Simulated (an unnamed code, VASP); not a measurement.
**SiO2 in VASP and in the unnamed code**

```xyz
6
Lattice="4.1302 0.0000 0.0000 0.0000 4.1302 0.0000 0.0000 0.0000 2.7252" Properties=species:S:1:pos:R:3 pbc="T T T"
Si    2.0651    2.0651    1.3626
Si    0.0000    0.0000    0.0000
O     2.8681    2.8681    0.0000
O     0.8030    3.3272    1.3626
O     1.2621    1.2621    0.0000
O     3.3272    0.8030    1.3626
```

Alike in both runs: task single point; functional LDA; k mesh 6 × 6 × 8; occupations gaussian, width 0.05 eV; no spin polarisation.

|  | VASP | unnamed code |
| --- | --- | --- |
| version | VASP 6.6.1 | unnamed code |
| potentials or method | VASP PAW LDA potentials, release 64 (Si, O), cutoff 520 eV | scalar-relativistic, plane waves, PAW |
| valence electrons in the cell | 32 | 32 |

The unnamed code gave:

```
gap on the k mesh at the Fermi level (eV)                     : 5.49
least direct gap on the mesh (eV)                             : 5.49
pressure (GPa)                                                : -5.0
traceless stress, the component that is largest in VASP (GPa) : -9.47
rms of the force components (eV/Å)                            : 0.046
```

Q: Which values does VASP return?

A: gap on the k mesh at the Fermi level (eV): 5.49; least direct gap on the mesh (eV): 5.49; pressure (GPa): -3.9; traceless stress, the component that is largest in VASP (GPa): -8.96; rms of the force components (eV/Å): 0.056.

LDA's correlation is that of Perdew and Zunger in VASP and of Perdew and Wang (1992) in the unnamed code. Atom by atom the forces differ by 0.010 eV/Å (rms over components).

Run times:

- unnamed code: 4.4 s of wall time on 2 threads of an Arm Neoverse N1, started by `dft run input.yaml --threads 2 --pin off --max-ram 4096MiB --backend cpu --events-out ev --progress --plain --runs-dir out`.

Each time is that of a single run on a shared host, so it is rough. A time includes anything else that the run computed. The unnamed code was a development build.
